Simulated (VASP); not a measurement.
# MgVOF2 (P1) in VASP: notebook

MgVOF2 is run at these levels: PBE+D3(BJ), PBE; tasks: single point.

All numbers are computed with VASP 6.6.1; they aren't measurements. Logs are shortened: lines on timing, memory, paths and dates and some standing lists are left out, and cuts for length are marked.

## 1. The cell of the first run

The typed cell holds 5 atoms: a = 3.554 Å, b = 4.635 Å, c = 6.158 Å, α = 112.02°, β = 106.38°, γ = 90.00°.

## 2. Single point, PBE+D3(BJ), collinear spin, ferromagnetic start

The input, INCAR:

```
SYSTEM = MgVOF2
ALGO = Normal
EDIFF = 1E-6
ENCUT = 600
GGA = PE
GGA_COMPAT = .FALSE.
ISIF = 2
ISMEAR = 0
ISPIN = 2
IVDW = 12
LASPH = .TRUE.
LCHARG = .FALSE.
LMAXMIX = 4
LORBIT = 11
LREAL = .FALSE.
LWAVE = .FALSE.
MAGMOM = 0 2.45 0 0 0
NBANDS = 30
NELM = 200
PREC = Accurate
SIGMA = 0.1
```

The input, KPOINTS:

```
k-points
0
G
  3 2 2
  0 0 0
```

The input, POSCAR:

```
MgVOF2
1.0
    3.5536350749      0.0000000000      0.0000000000
   -0.0000727003      4.6351585965      0.0000000000
   -1.7371962828     -2.3086420588      5.4385179618
Mg V O F
1 1 1 2
Direct
    0.3289300000      0.3293180000      0.6560300000
    0.9977430000      0.0013330000      0.0014360000
    0.9495800000      0.4521820000      0.9028000000
    0.3393740000      0.8410370000      0.6797900000
    0.6552060000      0.1618430000      0.3224440000
```

Potentials or basis: VASP PAW PBE potentials, release 64 (Mg, V_sv, O, F).

On the command line:

```bash
$ cat potpaw_PBE.64/Mg/POTCAR potpaw_PBE.64/V_sv/POTCAR potpaw_PBE.64/O/POTCAR potpaw_PBE.64/F/POTCAR > POTCAR
$ mpirun -np 1 vasp_std > vasp.out
```

OUTCAR:

```text
SYSTEM = MgVOF2
   EDIFF = 1E-6
   ENCUT = 600
   GGA = PE
   ISIF = 2
   ISMEAR = 0
   ISPIN = 2
   IVDW = 12
   LASPH = .TRUE.
   LORBIT = 11
   LREAL = .FALSE.
   NELM = 200
   PREC = Accurate
 IVDW          = 12

 ion  position               nearest neighbor table
   1  0.329  0.329  0.656-   3 2.23   3 2.23   4 2.32   4 2.32   5 2.51   5 2.57
   2  0.998  0.001  0.001-   3 2.38   3 2.38
   3  0.950  0.452  0.903-   1 2.23   1 2.23   2 2.38   2 2.38
   4  0.339  0.841  0.680-   1 2.32   1 2.32
   5  0.655  0.162  0.322-   1 2.51   1 2.57

  LATTYP: Found a triclinic cell.
 ALAT       =     9.0033746129
 B/A-ratio  =     0.5148245848
 C/A-ratio  =     0.3947003460
 COS(alpha) =     0.0000156845
 COS(beta)  =     0.1929656110
 COS(gamma) =     0.7732325580

  Lattice vectors:

 A1 = (  -1.7373416834,   6.9616751342,   5.4385179618)
 A2 = (  -0.0000727003,   4.6351585965,   0.0000000000)
 A3 = (  -3.5536350749,   0.0000000000,   0.0000000000)

Analysis of symmetry for initial positions (statically):
=====================================================================
 Subroutine PRICEL returns:
 Original cell was already a primitive cell.

 Routine SETGRP: Setting up the symmetry group for a
 triclinic supercell.

 Subroutine GETGRP returns: Found  1 space group operations
 (whereof  1 operations were pure point group operations)
 out of a pool of  2 trial point group operations.

The static configuration has the point symmetry C_1 .

Analysis of symmetry for dynamics (positions and initial velocities):
=====================================================================
 Subroutine PRICEL returns:
 Original cell was already a primitive cell.

 Routine SETGRP: Setting up the symmetry group for a
 triclinic supercell.

 Subroutine GETGRP returns: Found  1 space group operations
 (whereof  1 operations were pure point group operations)
 out of a pool of  2 trial point group operations.

The dynamic configuration has the point symmetry C_1 .

Analysis of structural, dynamic, and magnetic symmetry:
=====================================================================
 Subroutine PRICEL returns:
 Original cell was already a primitive cell.

 Routine SETGRP: Setting up the symmetry group for a
 triclinic supercell.

 Subroutine GETGRP returns: Found  1 space group operations
 (whereof  1 operations were pure point group operations)
 out of a pool of  2 trial point group operations.

The overall configuration has the point symmetry C_1 .

 Subroutine INISYM returns: Found  1 space group operations
 (whereof  1 operations are pure point group operations),
 and found     1 'primitive' translations

----------------------------------------------------------------------------------------

                                     Primitive cell

  volume of cell :      89.5814

  direct lattice vectors                    reciprocal lattice vectors
     3.553635075  0.000000000  0.000000000     0.281401995  0.000004414  0.089888586
    -0.000072700  4.635158597  0.000000000     0.000000000  0.215742348  0.091582277
    -1.737196283 -2.308642059  5.438517962     0.000000000  0.000000000  0.183873623

  length of vectors
     3.553635075  4.635158597  6.158340418     0.295409954  0.234375925  0.183873623

  position of ions in fractional coordinates (direct lattice)
     0.328930000  0.329318000  0.656030000
     0.997743000  0.001333000  0.001436000
     0.949580000  0.452182000  0.902800000
     0.339374000  0.841037000  0.679790000
     0.655206000  0.161843000  0.322444000

  ion indices of the primitive-cell ions
   primitive index   ion index
                 1           1
                 2           2
                 3           3
                 4           4
                 5           5

----------------------------------------------------------------------------------------

 KPOINTS: k-points

Automatic generation of k-mesh.
 Grid dimensions read from file:
 generate k-points for:    3    2    2

 Generating k-lattice:

  Cartesian coordinates                     Fractional coordinates (reciprocal lattice)
     0.093800665  0.000001471  0.029962862     0.333333333 -0.000000000 -0.000000000
     0.000000000  0.107871174  0.045791139     0.000000000  0.500000000  0.000000000
     0.000000000  0.000000000  0.091936811     0.000000000  0.000000000  0.500000000

  Length of vectors
     0.098469985  0.117187963  0.091936811

  Shift w.r.t. Gamma in fractional coordinates (k-lattice)
     0.000000000  0.000000000  0.000000000

 Subroutine IBZKPT returns following result:
 ===========================================

 Found      8 irreducible k-points:

 Following reciprocal coordinates:
            Coordinates               Weight
  0.000000  0.000000  0.000000      1.000000
  0.333333  0.000000  0.000000      2.000000
  0.000000  0.500000  0.000000      1.000000
  0.333333  0.500000  0.000000      2.000000
  0.000000  0.000000  0.500000      1.000000
  0.333333  0.000000  0.500000      2.000000
  0.000000  0.500000  0.500000      1.000000
  0.333333  0.500000  0.500000      2.000000
   k-points           NKPTS =      8   k-points in BZ     NKDIM =      8   number of bands    NBANDS=     30
   number of dos      NEDOS =    301   number of ions     NIONS =      5
   total plane-waves  NPLWV =  56000
   dimension x,y,z NGX =    28 NGY =   40 NGZ =   50
   dimension x,y,z NGXF=    56 NGYF=   80 NGZF=  100
   ions per type =               1   1   1   2
   NGX,Y,Z   is equivalent  to a cutoff of  13.10, 14.35, 13.50 a.u.
   NGXF,Y,Z  is equivalent  to a cutoff of  26.20, 28.69, 27.00 a.u.
 SYSTEM =  MgVOF2
   PREC   = accura    normal or accurate (medium, high low for compatibility)
   ISTART =      0    job   : 0-new  1-cont  2-samecut
   ICHARG =      2    charge: 1-file 2-atom 10-const
   ISPIN  =      2    spin polarized calculation?
   LNONCOLLINEAR =      F non collinear calculations
   LSORBIT =      F    spin-orbit coupling
   LASPH  =      T    aspherical Exc in radial PAW
   ENCUT  =  600.0 eV  44.10 Ry    6.64 a.u.   7.10  9.26 12.30*2*pi/ulx,y,z
   NELM   =    200;   NELMIN=  2; NELMDL= -5     # of ELM steps
   EDIFF  = 0.1E-05   stopping-criterion for ELM
   LREAL  =      F    real-space projection
   EDIFFG = 0.1E-04   stopping-criterion for IOM
   NSW    =      0    number of steps for IOM
   IBRION =     -1    ionic relax: 0-MD 1-quasi-New 2-CG
   NFREE  =      0    steps in history (QN), initial steepest desc. (CG)
   ISIF   =      2    stress and relaxation
   ISYM   =      2    0-nonsym 1-usesym 2-fastsym
   POTIM  = 0.5000    time-step for ionic-motion
   TEBEG  =    0.0;   TEEND  =   0.0 temperature during run
   PSTRESS=    0.0 pullay stress
   NELECT =      35.0000    total number of electrons
   NUPDOWN=      -1.0000    fix difference up-down
   EMIN   =  10.00;   EMAX   =-10.00  energy-range for DOS
   EFERMI =   0.00;   METHOD = LEGACY
   ISMEAR =     0;   SIGMA  =   0.10  broadening in eV -4-tet -1-fermi 0-gaus
   EFERMI_NEDOS =   21; number of points for ismear=-14 and -15
   IALGO  =     38    algorithm
   IMIX   =      4    mixing-type and parameters
     AMIX     =   0.40;   BMIX     =  1.00
     AMIX_MAG =   1.60;   BMIX_MAG =  1.00
  volume/ion in A,a.u.               =      17.92       120.91
  Fermi-wavevector in a.u.,A,eV,Ry     =   1.196809  2.261641 19.488329  1.432352
  Thomas-Fermi vector in A             =   2.332740
   LORBIT       =     11    0 simple, 1 ext, 2 COOP (PROOUT), +10 PAW based schemes
   GGA     = PE    functional components
   LHFCALC =     F    Hartree Fock is set to
   AEXX    =    0.0000 exact exchange contribution
   IVDW    =    12    specifies the selected vdW correction
   LEPSILON=     F    determine dielectric tensor
   LRPA    =     F    only Hartree local field effects (RPA)
 spin polarized calculation
 Gauss-broadening in eV      SIGMA  =   0.10
  energy-cutoff  :      600.00
  volume of cell :       89.58
 maximum number of plane-waves:      2998
   NGX = 15   NGY = 19   NGZ = 25

 number of electron      35.0000003 magnetization       3.0000688

 Free energy of the ion-electron system (eV)
  ---------------------------------------------------
  ext. energy  EPLUGINS =         0.00000000
  ---------------------------------------------------
  free energy    TOTEN  =       -29.07702398 eV

  energy without entropy =      -29.07034234  energy(sigma->0) =      -29.07368316

 E-fermi :   1.5696     XC(G=0):  -8.2335

 val. band max:        1.5526421585   @ k =   0.0000   0.5000   0.0000
 cond. band min:       2.0459929463   @ k =   0.0000   0.0000   0.0000
 fundamental gap:      0.4933507878
 Fermi energy:         1.5696496120

 spin component 1

 k-point     1 :       0.0000    0.0000    0.0000
  band No.  band energies     occupation
      1     -63.7838      1.00000
      2     -37.7260      1.00000
      3     -37.6984      1.00000
      4     -37.4697      1.00000
      5     -22.3524      1.00000
      6     -21.9073      1.00000
[... 223 lines left out ...]
      6     -21.8851      1.00000
[... 21 lines left out ...]
     28       9.9955      0.00000
     29      11.2562      0.00000
 Fermi energy:         1.5696496120

 spin component 2

 k-point     1 :       0.0000    0.0000    0.0000
  band No.  band energies     occupation
      1     -61.1398      1.00000
      2     -35.1225      1.00000
      3     -35.0765      1.00000
      4     -34.8486      1.00000
      5     -22.3590      1.00000
      6     -21.9030      1.00000
[... 223 lines left out ...]
      6     -21.8820      1.00000
[... 21 lines left out ...]
     28      10.3960      0.00000
     29      11.5605      0.00000
 [bands above 29 left out]

------------------------ aborting loop because EDIFF is reached ----------------------------------------

 Edisp (eV)   -0.61991

 E8    (eV) :    -0.2407

  FORCE on cell =-STRESS in cart. coord.  units (eV):
  Direction    XX          YY          ZZ          XY          YZ          ZX
  --------------------------------------------------------------------------------------
  -------------------------------------------------------------------------------------
  Total     -10.69027   -12.11996    -9.00820     0.00085    -0.00927     0.10203
  in kB    -191.19717  -216.76738  -161.11299     0.01518    -0.16584     1.82488
  external pressure =     -189.69 kB  Pullay stress =        0.00 kB

 VOLUME and BASIS-vectors are now :
 -----------------------------------------------------------------------------
  energy-cutoff  :      600.00
  volume of cell :       89.58
      direct lattice vectors                 reciprocal lattice vectors
     3.553635075  0.000000000  0.000000000     0.281401995  0.000004414  0.089888586
    -0.000072700  4.635158597  0.000000000     0.000000000  0.215742348  0.091582277
    -1.737196283 -2.308642059  5.438517962     0.000000000  0.000000000  0.183873623

 POSITION                                       TOTAL-FORCE (eV/Angst)
 -----------------------------------------------------------------------------------
      0.02922      0.01190      3.56783         0.044167     -0.002636      1.190305
      3.54312      0.00286      0.00781         0.004136      0.002695     -0.583654
      1.80609      0.01169      4.90989         0.002602      0.000571     -1.122973
      0.02502      2.32895      3.69705        -0.002782     -0.002026      1.069112
      1.76820      0.00576      1.75362        -0.048123      0.001396     -0.552791
 -----------------------------------------------------------------------------------
    total drift:                               -0.000639     -0.000297     -0.000818

  FREE ENERGIE OF THE ION-ELECTRON SYSTEM (eV)
  ---------------------------------------------------
  free  energy   TOTEN  =       -29.6969329463 eV

  energy  without entropy=      -29.6902513107  energy(sigma->0) =      -29.69359213

 total charge

# of ion       s       p       d       tot
------------------------------------------
    1        0.112   0.083   0.029   0.224
    2        2.101   6.034   2.928  11.064
    3        1.544   3.351   0.000   4.894
    4        1.730   4.315   0.000   6.044
    5        1.728   4.300   0.000   6.028
--------------------------------------------------
tot          7.215  18.082   2.957  28.255

 magnetization (x)

# of ion       s       p       d       tot
------------------------------------------
    1        0.005  -0.000   0.000   0.005
    2        0.023   0.013   2.619   2.655
    3        0.001  -0.003   0.000  -0.002
    4        0.002  -0.008   0.000  -0.006
    5        0.002  -0.002   0.000  -0.000
--------------------------------------------------
tot          0.033   0.000   2.619   2.652
```

Run time: 83 s. Hardware: 1 thread of Intel Xeon (Emerald Rapids), shared host; peak memory 0.3 GiB.

What came out:

```yaml
Free_energy: -29.6969 eV
Pressure: -19.0 GPa
Largest_force: 1.191 eV/Å
Band_gap_on_the_k_mesh: zero (filled and empty bands overlap)
Net_moment: 3.00 μB per cell
Site_moments: Mg +0.01; V +2.65; O -0.00; F -0.01, -0.00 μB
Valence_electrons_inside_the_program's_atomic_spheres: Mg 0.22; V 11.06; O 4.89; F 6.04, 6.03
Dispersion_energy_per_atom: -0.124 eV
```

Forces in eV/Å, atoms in the order of the input:
```
Mg   0.044 -0.003  1.190
V    0.004  0.003 -0.584
O    0.003  0.001 -1.123
F   -0.003 -0.002  1.069
F   -0.048  0.001 -0.553
```

Levels at points of the mesh, in eV from the Fermi level:
Spin up:
```tsv
k point	band 16	band 17	band 18	band 19	band 20	band 21	band 22	band 23
(0.00, 0.00, 0.00)	-1.98	-1.12	-0.49	-0.16	-0.08	0.71	1.07	5.15
(0.00, 0.50, 0.00)	-2.34	-1.14	-0.30	-0.02	0.60	0.70	2.58	4.10
(0.00, 0.00, 0.50)	-1.98	-1.16	-0.49	-0.17	0.69	0.72	1.88	2.36
(0.00, 0.50, 0.50)	-2.34	-1.14	-0.30	-0.02	0.61	0.70	2.58	4.10
```
Spin down:
```
           k point  band 12  band 13  band 14  band 15  band 16  band 17  band 18  band 19  band 20  band 21
(0.00, 0.00, 0.00)    -5.09    -4.62    -2.61    -2.49    -1.94     0.48     1.75     2.03     2.34     2.57
(0.00, 0.50, 0.00)    -5.16    -4.71    -3.35    -2.31    -2.09     1.71     1.75     2.02     2.59     2.87
(0.00, 0.00, 0.50)    -5.23    -4.60    -2.69    -2.60    -1.94     1.57     1.88     2.04     2.57     2.58
(0.00, 0.50, 0.50)    -5.16    -4.71    -3.35    -2.31    -2.09     1.71     1.75     2.02     2.59     2.87
```

Caveat: the k points lie up to 0.74 Å⁻¹ apart; semilocal functionals often make such compounds metallic where correlation or magnetic order opens a gap, which also shifts bond lengths; forces of over 1 eV/Å act on the atoms, so gaps and moduli don't describe the material at rest. With open d or f shells a metallic result of PBE can be an artefact of self-interaction; +U or a hybrid may open a gap.

## 3. Single point, PBE, collinear spin, ferromagnetic start

This run uses another cell than the first one, of 12.62 Å³/atom.

The input, INCAR:

```
PREC = Accurate ; ENCUT = 600
EDIFF = 1E-6 ; ISMEAR = 0
SIGMA = 0.1 ; LREAL = False
LASPH = True ; NELM = 200
ALGO = Normal ; ISIF = 2
LWAVE = False ; LCHARG = False
ISPIN = 2 ; MAGMOM = 0 2.45 0 0 0
LORBIT = 11 ; LMAXMIX = 4
GGA = PE ; NBANDS = 30
GGA_COMPAT = False
```

The input, KPOINTS:

```
Automatic mesh
0
Gamma
  2 2 1
```

POSCAR, as its differences from that of step 2:

```diff
@@ -2,5 +2,5 @@
 1.0
-    3.5536350749      0.0000000000      0.0000000000
-   -0.0000727003      4.6351585965      0.0000000000
-   -1.7371962828     -2.3086420588      5.4385179618
+    3.1616227380      0.0000000000      0.0000000000
+   -0.0000646805      4.1238400973      0.0000000000
+   -1.5455608560     -2.0539687034      4.8385784378
 Mg V O F
```

Potentials or basis: VASP PAW PBE potentials, release 64 (Mg, V_sv, O, F).

On the command line:

```bash
$ cat potpaw_PBE.64/Mg/POTCAR potpaw_PBE.64/V_sv/POTCAR potpaw_PBE.64/O/POTCAR potpaw_PBE.64/F/POTCAR > POTCAR
$ mpirun -np 1 vasp_std > vasp.out
```

It used 34 s of CPU time on 1 thread of Intel Xeon 8481C, on a shared host.

Results (log left out):

* Free energy: -31.0049 eV
* Pressure: -2.2 GPa
* Largest force: 0.329 eV/Å
* Band gap on the k mesh: zero (filled and empty bands overlap)
* Net moment: 3.00 μB per cell
* Site moments: Mg +0.02; V +2.54; O +0.01; F +0.01, +0.02 μB
* Valence electrons inside the program's atomic spheres: Mg 0.36; V 11.28; O 5.05; F 6.12, 6.09

Forces in eV/Å, atoms in the order of the input:
```
Mg  -0.003  0.024 -0.246
V   -0.032 -0.012 -0.130
O    0.058  0.021  0.319
F    0.004 -0.059  0.324
F   -0.026  0.026 -0.267
```

Stress tensor (GPa, compression positive):
```
 2.25  0.13  0.34
 0.13 -7.20 -0.23
 0.34 -0.23 -1.57
```

Levels at points of the mesh, in eV from the Fermi level:
Spin up:
```
           k point  band 16  band 17  band 18  band 19  band 20  band 21  band 22  band 23
(0.00, 0.00, 0.00)    -3.42    -1.68    -0.67    -0.17    -0.10     0.88     1.60     6.36
(0.50, 0.00, 0.00)    -3.94    -1.25    -0.53    -0.31     0.80     1.41     5.07     5.39
(0.00, 0.50, 0.00)    -3.95    -1.74    -0.35     0.09     0.78     0.88     3.22     4.75
(0.50, 0.50, 0.00)    -4.09    -0.51    -0.45    -0.30     0.80     2.06     4.85     6.27
```
Spin down:
```csv
k point,band 13,band 14,band 15,band 16,band 17,band 18,band 19,band 20
"(0.00, 0.00, 0.00)",-6.51,-4.12,-4.12,-3.38,0.66,1.11,2.08,2.13
"(0.50, 0.00, 0.00)",-6.41,-4.99,-4.29,-3.79,1.21,2.00,2.42,2.51
"(0.00, 0.50, 0.00)",-6.67,-5.32,-3.86,-3.70,1.06,1.99,2.12,2.40
"(0.50, 0.50, 0.00)",-6.50,-4.95,-4.82,-3.84,2.02,2.10,2.29,2.53
```

Caveat: the k points lie up to 1.24 Å⁻¹ apart, too coarse for converged energies, forces and pressures; semilocal functionals often make such compounds metallic where correlation or magnetic order opens a gap, which also shifts bond lengths. With open d or f shells a metallic result of PBE can be an artefact of self-interaction; +U or a hybrid may open a gap.

The gap in the log of VASP goes by the Fermi energy; the results here count the filled bands.